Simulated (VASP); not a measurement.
# Al24H3NO36 in VASP: further runs, part 2 of 2

VASP 6.6.1. Earlier steps stand in the parts before.

## Step 3: Single point, PBE+D3(BJ)

INCAR reads:

```
PREC = Accurate ; ENCUT = 520
EDIFF = 1E-6 ; ISMEAR = 0
SIGMA = 0.03 ; LREAL = Auto
LASPH = True ; NELM = 120
ALGO = Normal ; ISIF = 2
LWAVE = False ; LCHARG = False
GGA = PE ; IVDW = 12
NBANDS = 186 ; GGA_COMPAT = False
NELMDL = -8
```

KPOINTS reads:

```
regular mesh
0
Gamma
  1 1 1
```

POSCAR reads:

```
Al24H3NO36
1.0
    9.5180000000      0.0000000000      0.0000000000
   -4.7590000000      8.2428300000      0.0000000000
    0.0000000000      0.0000000000     21.5063460000
Al O N H
24 36 1 3
Direct
    0.0000000000      0.0000000000      0.2169200000
    0.3352206300      0.1667712400      0.3030033600
   -0.0018079500     -0.0008778700      0.3577004400
    0.3333330000      0.1666670000      0.1162450000
    0.1666670000      0.3333330000      0.1941760000
    0.1668738600      0.3356110900      0.3160393000
    0.0000000000      0.5000000000      0.2169200000
    0.3346219900      0.6651262200      0.3054248800
   -0.0007454900      0.5003317500      0.3609075300
    0.3333330000      0.6666670000      0.1162450000
    0.1666670000      0.8333330000      0.1941760000
    0.1664027200      0.8331502800      0.3176118500
    0.5000000000      0.0000000000      0.2169200000
    0.8326393300      0.1670547100      0.3056455000
    0.5006565500      0.0005090100      0.3606990200
    0.8333330000      0.1666670000      0.1162450000
    0.6666670000      0.3333330000      0.1941760000
    0.6645927600      0.3351806600      0.3172122000
    0.5000000000      0.5000000000      0.2169200000
    0.8297594900      0.6652591400      0.3047766100
    0.5105083900      0.5112510300      0.3843580700
    0.8333330000      0.6666670000      0.1162450000
    0.6666670000      0.8333330000      0.1941760000
    0.6647882300      0.8306942300      0.3169654900
    0.1531200000      0.0000000000      0.1552100000
    0.0000000000      0.1531200000      0.1552100000
    0.3468800000      0.3468800000      0.1552100000
    0.4937052500      0.1756189600      0.3589461400
    0.3288826200      0.3240920900      0.3579955900
    0.1811614000      0.0078452600      0.3581231500
    0.0100416300      0.3347882300      0.2584135400
    0.1653805700      0.1763458600      0.2584569100
    0.3207953500      0.4866796900      0.2574370800
    0.1531200000      0.5000000000      0.1552100000
    0.0000000000      0.6531200000      0.1552100000
    0.3468800000      0.8468800000      0.1552100000
    0.4948654900      0.6731101900      0.3579958200
    0.3249172500      0.8198120300      0.3588153500
    0.1799652500      0.5044636500      0.3593893700
    0.0110312400      0.8359229200      0.2587900600
    0.1646396500      0.6758362500      0.2585999500
    0.3234454500      0.9881003600      0.2580161700
    0.6531200000      0.0000000000      0.1552100000
    0.5000000000      0.1531200000      0.1552100000
    0.8468800000      0.3468800000      0.1552100000
    0.9976591400      0.1774554100      0.3588930500
    0.8230561000      0.3200703100      0.3588704000
    0.6806852300      0.0043792900      0.3588722400
    0.5109314300      0.3327015900      0.2568777400
    0.6642403100      0.1753416700      0.2587047300
    0.8234874400      0.4887422800      0.2581071100
    0.6531200000      0.5000000000      0.1552100000
    0.5000000000      0.6531200000      0.1552100000
    0.8468800000      0.8468800000      0.1552100000
    0.9941910400      0.6758200500      0.3588339600
    0.8227666800      0.8183141000      0.3590978200
    0.6776116700      0.5059374600      0.3574153500
    0.5110886400      0.8352577500      0.2583083700
    0.6667203000      0.6794907800      0.2564119500
    0.8259555600      0.9904153900      0.2591071900
    0.4240351300      0.4119309300      0.4620980400
    0.3286022600      0.3127536200      0.4127017200
    0.3678267300      0.4538973900      0.4905754600
    0.4817611200      0.3669894600      0.4882029100
```

Potentials or basis: VASP PAW PBE potentials, release 64 (Al, O, N, H).

Started as:

```bash
> cat potpaw_PBE.64/Al/POTCAR potpaw_PBE.64/O/POTCAR potpaw_PBE.64/N/POTCAR potpaw_PBE.64/H/POTCAR > POTCAR
> mpirun -np 1 vasp_gam > vasp.out
```

OUTCAR:

```text
PREC = Accurate
   ENCUT = 520
   EDIFF = 1E-6
   ISMEAR = 0
   LREAL = Auto
   LASPH = True
   NELM = 120
   ISIF = 2
   GGA = PE
   IVDW = 12
   NELMDL = -8
 IVDW          = 12

 ion  position               nearest neighbor table
   1  0.000  0.000  0.217-  60 1.85  40 1.85  32 1.86  25 1.97  54 1.97  26 1.97  23 2.79   5 2.79
                            11 2.79   3 3.03   2 3.33  20 3.34  14 3.35
   2  0.335  0.167  0.303-  28 1.90  30 1.90  49 1.91  42 1.91  32 1.92  29 1.93  18 2.73  12 2.77
                             6 2.79  15 3.00   3 3.02  13 3.30  19 3.31   1 3.33  21 3.34
   3  0.998  0.999  0.358-  56 1.70  46 1.70  30 1.70  60 2.66  24 2.88  12 2.89   6 2.91  14 2.97
                            20 2.98   2 3.02   1 3.03
   4  0.333  0.167  0.116-  27 1.85  25 1.85  44 1.85   5 3.22  17 3.22  11 3.22
   5  0.167  0.333  0.194-  27 1.85  26 1.85  34 1.85  33 2.00  32 2.03  31 2.04   6 2.62  19 2.79
                             1 2.79   7 2.79   4 3.22  16 3.22  10 3.22
   6  0.167  0.336  0.316-  39 1.81  46 1.81  29 1.84  33 1.92  31 1.94  32 1.95   5 2.62   8 2.73
                            14 2.76   2 2.79   9 2.90   3 2.91  21 3.19
   7  0.000  0.500  0.217-  31 1.85  41 1.85  51 1.85  34 1.97  45 1.97  35 1.97  17 2.79  11 2.79
                             5 2.79   9 3.10  14 3.34  20 3.35   8 3.35
[... 370 lines left out ...]
      5     -19.4281      2.00000
      6     -19.2198      2.00000
[... 152 lines left out ...]
    159       4.3961      0.00000
    160       4.3994      0.00000
 [bands above 160 left out]

------------------------ aborting loop because EDIFF is reached ----------------------------------------

 Edisp (eV)   -9.96923

 E8    (eV) :    -3.8890

  FORCE on cell =-STRESS in cart. coord.  units (eV):
  Direction    XX          YY          ZZ          XY          YZ          ZX
  --------------------------------------------------------------------------------------
  -------------------------------------------------------------------------------------
  Total      25.24334    26.24324   -36.79853     0.39601     0.02384    -0.00454
  in kB      23.97004    24.91950   -34.94238     0.37603     0.02264    -0.00432
  external pressure =        4.65 kB  Pullay stress =        0.00 kB

 VOLUME and BASIS-vectors are now :
 -----------------------------------------------------------------------------
  energy-cutoff  :      520.00
  volume of cell :     1687.29
      direct lattice vectors                 reciprocal lattice vectors
     9.518000000  0.000000000  0.000000000     0.105064089  0.060658779  0.000000000
    -4.759000000  8.242830000  0.000000000     0.000000000  0.121317557  0.000000000
     0.000000000  0.000000000 21.506346000     0.000000000  0.000000000  0.046497903

 POSITION                                       TOTAL-FORCE (eV/Angst)
 -----------------------------------------------------------------------------------
      0.00000      0.00000      4.66516        -0.034092     -0.020515     -2.500928
      2.39697      1.37467      6.51650        -0.007723      0.016851      0.016346
      4.74597      8.23559      7.69283         0.000073      0.007501      0.040137
      2.37950      1.37381      2.50001         0.028418      0.031818      6.567818
      0.00000      2.74761      4.17602         0.013497      0.128297     -0.669391
     -0.00887      2.76639      6.79685         0.024942      0.002078      0.015832
[... 56 lines left out ...]
      1.34088      3.74140     10.55049        -0.014109      0.008817     -0.002522
      2.83890      3.02503     10.49946         0.003456     -0.000046     -0.009084
 -----------------------------------------------------------------------------------
    total drift:                               -0.004922     -0.003479     -0.037519

  FREE ENERGIE OF THE ION-ELECTRON SYSTEM (eV)
  ---------------------------------------------------
  free  energy   TOTEN  =      -453.5320851515 eV

  energy  without entropy=     -453.5320851515  energy(sigma->0) =     -453.53208515
```

stdout:

```text
POSCAR found type information on POSCAR AlO N H
 POSCAR found :  4 types and      64 ions
 scaLAPACK will be used
 LDA part: xc-table for (Slater+PW92), standard interpolation
 POSCAR, INCAR and KPOINTS ok, starting setup
 FFT: planning ... GRIDC
 FFT: planning ... GRID_SOFT
 FFT: planning ... GRID
 WAVECAR not read
 entering main loop
```

Run time: 19 min. Hardware: 1 thread of Oxide Virtual Turin-like, shared host; peak memory 1.5 GiB.

What came out:

| Item | Value |
| --- | --- |
| Free energy | -453.5321 eV |
| Largest force | 6.588 eV/Å |
| Dispersion energy per atom | -0.156 eV |

Forces in eV/Å, atoms in the order of the input:
```
Al  -0.034 -0.021 -2.501
Al  -0.008  0.017  0.016
Al   0.000  0.008  0.040
Al   0.028  0.032  6.568
Al   0.013  0.128 -0.669
Al   0.025  0.002  0.016
Al  -0.026  0.045 -2.347
Al   0.007 -0.002  0.011
Al   0.004 -0.002  0.036
Al   0.015 -0.023  6.587
Al   0.025 -0.045 -0.534
Al   0.005  0.005  0.014
Al   0.048 -0.016 -2.394
Al   0.004  0.006  0.010
Al  -0.008 -0.007  0.037
Al  -0.002  0.007  6.585
Al  -0.078 -0.019 -0.507
Al  -0.005  0.001  0.013
Al  -0.012  0.057 -1.765
Al  -0.004 -0.002  0.009
Al  -0.005 -0.014  0.041
Al  -0.044 -0.003  6.574
Al   0.075 -0.124 -0.524
Al   0.000 -0.001  0.010
O    1.885  0.486 -1.196
O   -1.366  1.401 -1.199
O   -0.530 -1.956 -1.317
O   -0.015  0.019 -0.015
O   -0.005 -0.008 -0.049
O    0.022  0.004 -0.016
O   -0.002 -0.004  0.002
O   -0.003  0.001 -0.004
O   -0.002  0.002  0.002
O    1.843  0.499 -1.280
O   -1.364  1.426 -1.203
O   -0.533 -1.897 -1.238
O   -0.008  0.005 -0.014
O   -0.010 -0.020 -0.017
O    0.024 -0.001 -0.015
O    0.001 -0.006  0.003
O    0.000  0.002  0.005
O   -0.004 -0.004  0.001
O    1.928  0.501 -1.202
O   -1.367  1.334 -1.310
O   -0.516 -1.918 -1.239
O   -0.013  0.017 -0.016
O   -0.016 -0.025 -0.019
O    0.031 -0.001 -0.019
O    0.004  0.000  0.001
O    0.002  0.004  0.003
O   -0.001  0.000  0.000
O    1.942  0.517 -1.336
O   -1.463  1.402 -1.343
O   -0.468 -1.814 -1.295
O   -0.020  0.026 -0.017
O   -0.011 -0.023 -0.015
O    0.008  0.002 -0.015
O    0.003 -0.001  0.001
O    0.002  0.002  0.002
O   -0.006 -0.003  0.004
N    0.008 -0.009 -0.001
H    0.006  0.002  0.052
H   -0.014  0.009 -0.003
H    0.003  0.000 -0.009
```

Levels at points of the mesh, in eV from the Fermi level:
| k point | band 144 | band 145 | band 146 | band 147 | band 148 | band 149 | band 150 | band 151 | band 152 | band 153 |
| --- | --- | --- | --- | --- | --- | --- | --- | --- | --- | --- |
| (0.00, 0.00, 0.00) | -0.54 | -0.52 | -0.49 | -0.15 | -0.15 | 0.30 | 0.71 | 0.73 | 0.73 | 3.60 |

Caveat: the k points lie up to 0.76 Å⁻¹ apart; there is no dipole correction, which matters where the two faces differ.
